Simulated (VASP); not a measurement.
Runs of VASP 6.6.1 on SiMo3. The structure is that of space group Pm-3n (No. 223), or close to it. The cells are those of the table. 

```csv
level,potentials or basis,cell,gap on the mesh (eV),pressure (GPa)
PBEsol,"VASP PAW PBE potentials, release 64 (Mo_sv, Si)","a = 4.861 Å, 8 atoms",none,0.6
BLYP,"VASP PAW PBE potentials, release 64 (Mo_sv, Si)","a = 4.973 Å, 8 atoms",none,(a)
revPBE,"VASP PAW PBE potentials, release 64 (Mo_sv, Si)","a = 4.922 Å, 8 atoms",none,(b)
r2SCAN,"VASP PAW PBE potentials, release 64 (Mo_sv, Si)","a = 4.885 Å, 8 atoms",none,1.0
LDA,"VASP PAW LDA potentials, release 64 (Mo_sv, Si)","a = 4.834 Å, 8 atoms",none,1.1
```

Alike in all rows: task single point; no spin polarisation; k mesh 6 × 6 × 6; cutoff (eV) 520; smearing fermi-dirac 0.05 eV.

Problem. Fill in the values left out.

Solution. (a) 0.9; (b) 0.4.

Caveats: the PAW data sets were made with another functional, which shifts forces and pressure a little (at least some runs).

A k mesh can miss the band edges, and the runs leave out spin-orbit coupling on Mo.

A gap of «none» marks levels without a gap at the run's occupations.

Wall time of the runs with 8 atoms in the input: LDA single point, 93 s; PBEsol single point, 1.7 min; revPBE single point, 2.4 min; BLYP single point, 3.7 min; r2SCAN single point, 4.9 min. They ran on one MPI rank of AMD EPYC 9R45 (Zen 5). Launch command: `mpirun -np 1 vasp_std > vasp.out`. This isn't a like-for-like benchmark. The hosts were shared with other jobs.
